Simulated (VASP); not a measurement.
A run of VASP 6.6.1 is set up as follows.

File INCAR:

```
PREC = Accurate ; ENCUT = 520
EDIFF = 1E-6 ; ISMEAR = 0
SIGMA = 0.1 ; LREAL = F
LASPH = T ; NELM = 60
ALGO = Normal ; ISIF = 2
LWAVE = F ; LCHARG = F
GGA = PE ; NBANDS = 51
```

KPOINTS

```
regular mesh
0
Gamma
  3 3 4
```

File POSCAR:

```
YTaSe3
1.0
    7.0121401650      0.0000000000      0.0000000000
   -3.5060700825      6.0726915178      0.0000000000
    0.0000000000      0.0000000000      5.4560957884
Y Ta Se
2 2 6
Direct
    0.3333333333      0.6666666667      0.7500000000
    0.6666666667      0.3333333333      0.2500000000
    0.0000000000      0.0000000000      0.0000000000
    0.0000000000      0.0000000000      0.5000000000
    0.8153313573      0.6306627146      0.7500000000
    0.3693372854      0.1846686427      0.7500000000
    0.8153313573      0.1846686427      0.7500000000
    0.1846686427      0.3693372854      0.2500000000
    0.6306627146      0.8153313573      0.2500000000
    0.1846686427      0.8153313573      0.2500000000
```

Potentials or basis: VASP PAW PBE potentials, release 64 (Y_sv, Ta_pv, Se).

Launch:

```console
$ cat potpaw_PBE.64/Y_sv/POTCAR potpaw_PBE.64/Ta_pv/POTCAR potpaw_PBE.64/Se/POTCAR > POTCAR
$ mpirun -np 1 vasp_std > vasp.out
```

What does it give for the largest force?

0.029 eV/Å.

Estimate the band gap on the k mesh.

zero (bands 40 and 41 overlap by 1.19 eV).

Forces on the atoms (eV/Å):
```
Y    0.000  0.000  0.000
Y    0.000  0.000  0.000
Ta   0.000  0.000  0.000
Ta   0.000  0.000  0.000
Se   0.000 -0.029  0.000
Se   0.025  0.014  0.000
Se  -0.025  0.014  0.000
Se   0.000  0.029  0.000
Se  -0.025 -0.014  0.000
Se   0.025 -0.014  0.000
```

Caveat: spin-orbit coupling is left out, which moves the levels of the heavy elements.

The PBE single point behind this (10 atoms in its input) took 2.4 min of wall time on one MPI rank of Intel Xeon Platinum 8559C (Emerald Rapids). The host was shared, so the time is rough.
